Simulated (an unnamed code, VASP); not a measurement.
BP in VASP and in the unnamed code

```
B P
1.0
     0.01791    2.26354    2.26354
     2.26354    0.01791    2.26354
     2.26354    2.26354    0.01791
B P
1 1
Direct
  0.00032 0.00032 0.00032
  0.24968 0.24968 0.24968
```

Change from the starting cell: epitaxial_111 strain -1.0%.

Alike in both runs: task single point; functional r2SCAN; k mesh 10 × 10 × 10; no spin polarisation.

```csv
,VASP,unnamed code
version,VASP 6.6.1,unnamed code
potentials or method,"VASP PAW PBE potentials, release 64 (B, P)","plane waves, PAW"
plane-wave cutoff (eV),520,500
occupations,"gaussian, width 0.01 eV",fixed
valence electrons in the cell,8,8
```

```csv
,VASP,unnamed code,unnamed code less VASP
gap on the k mesh at the Fermi level (eV),1.38,1.35,-0.030
pressure (GPa),2.7,3.2,+0.53
"traceless stress, the component that is largest in VASP (GPa)",-1.62,-1.62,+0.004
```

VASP's potentials were made for PBE, not for r2SCAN.

Time and hardware:

|  | VASP | unnamed code |
| --- | --- | --- |
| wall time | not given | 2.7 s |
| run on | 1 core | 2 threads |
| processor | Intel Xeon 8259CL | AMD EPYC 7R13 (Zen 3) |
| launch command | `mpirun -np 1 vasp_std > vasp.out` | `dft run input.yaml --threads 2 --pin off --max-ram 29491MiB --backend cpu --events-out ev --progress --plain --runs-dir out` |

Each run was timed once on a host shared with other jobs, which can slow it. A time includes anything else that the run computed. The unnamed code was a development build.
